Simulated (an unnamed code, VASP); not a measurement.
**Two plane-wave programs on N**

```
N
1.0
     0.00000    3.06909    3.06909
     3.06909    0.00000    3.06909
     3.06909    3.06909    0.00000
N
8
Direct
  0.00000 0.00000 0.00000
  0.00000 0.00000 0.50000
  0.00000 0.50000 0.00000
  0.00000 0.50000 0.50000
  0.50000 0.00000 0.00000
  0.50000 0.00000 0.50000
  0.50000 0.50000 0.00000
  0.50000 0.50000 0.50000
```

Alike in both runs: task single point; functional PBEsol; k mesh 6 × 6 × 6; occupations gaussian, width 0.1 eV; no spin polarisation.

|  | VASP | unnamed code |
| --- | --- | --- |
| version | VASP 6.6.1 | unnamed code |
| potentials or method | VASP PAW PBE potentials, release 64 (N), cutoff 600 eV | scalar-relativistic, plane waves, PAW |
| valence electrons in the cell | 40 | 40 |

|  | VASP | unnamed code | unnamed code less VASP |
| --- | --- | --- | --- |
| gap on the k mesh at the Fermi level (eV) | none | none | - |
| pressure (GPa) | -0.2 | 0.3 | +0.44 |

VASP's potentials were made for PBE, not for PBEsol. A gap of «none» marks a metal or a gap that the smearing closes. The functional is the same, so the differences come from potentials, cutoffs and numerics.
